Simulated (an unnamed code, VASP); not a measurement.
BN in VASP and in the unnamed code

File INCAR:

```
SYSTEM = BN
PREC = Accurate ; ENCUT = 520
EDIFF = 1E-6 ; ISMEAR = 0
SIGMA = 0.05 ; LREAL = .False.
LASPH = .True. ; NELM = 60
ALGO = Normal ; ISIF = 2
LWAVE = .False. ; LCHARG = .False.
GGA = CA ; NBANDS = 16
```

Contents of KPOINTS:

```
regular mesh
0
Gamma
  12 12 4
  0 0 0
```

File POSCAR:

```
BN
1.0
    2.4625273564      0.0000000000      0.0000000000
   -1.2312636782      2.1326112481      0.0000000000
    0.0000000000      0.0000000000      5.8366823401
B N
2 2
Direct
    0.3333333333      0.6666666667      0.2500000000
    0.6666666667      0.3333333333      0.7500000000
    0.3333333333      0.6666666667      0.7500000000
    0.6666666667      0.3333333333      0.2500000000
```

Input for the unnamed code:

```yaml
crystal:
  lattice:
    - [2.4625273564, 0.0, 0.0]
    - [-1.2312636782, 2.1326112481, 0.0]
    - [0.0, 0.0, 5.8366823401]
  atoms:
    - { symbol: B, position: [0.3333333333, 0.6666666667, 0.25] }
    - { symbol: B, position: [0.6666666667, 0.3333333333, 0.75] }
    - { symbol: "N", position: [0.3333333333, 0.6666666667, 0.75] }
    - { symbol: "N", position: [0.6666666667, 0.3333333333, 0.25] }
basis:
  ecutwfc: 520.0
kpoints:
  mp_grid: { grid: [12, 12, 4] }
hamiltonian:
  xc: lda
  pseudopotentials: { kind: paw, paw: { folder: soft_1 } }
scf:
  occupations: { method: gaussian, width: 0.05 }
output:
  forces: true
  stress: true
  eigenvalues: true
```

Alike in both runs: task single point; functional LDA; k mesh 12 × 12 × 4; occupations gaussian, width 0.05 eV; no spin polarisation.

|  | VASP | unnamed code |
| --- | --- | --- |
| version | VASP 6.6.1 | unnamed code |
| potentials or method | VASP PAW LDA potentials, release 64 (B, N), cutoff 520 eV | scalar-relativistic, plane waves, PAW |
| valence electrons in the cell | 16 | 16 |

|  | VASP | unnamed code | unnamed code less VASP |
| --- | --- | --- | --- |
| gap on the k mesh at the Fermi level (eV) | 3.94 | 3.95 | +0.012 |
| least direct gap on the mesh (eV) | 4.22 | 4.23 | +0.011 |
| pressure (GPa) | 12.2 | 11.5 | -0.71 |
| traceless stress, the component that is largest in VASP (GPa) | -6.53 | -5.62 | +0.913 |

LDA's correlation is that of Perdew and Zunger in VASP and of Perdew and Wang (1992) in the unnamed code.

How long it took:

- unnamed code: 1.1 s of wall time on 1 thread of an Intel Xeon 6975P-C (Granite Rapids), started by `dft run input.yaml --threads 1 --pin off --max-ram 2048MiB --backend cpu --events-out ev --progress --plain --runs-dir out`.

Each time is that of a single run on a host shared with other jobs, which can slow it. A run may also have computed things that aren't shown. The unnamed code was a development build.
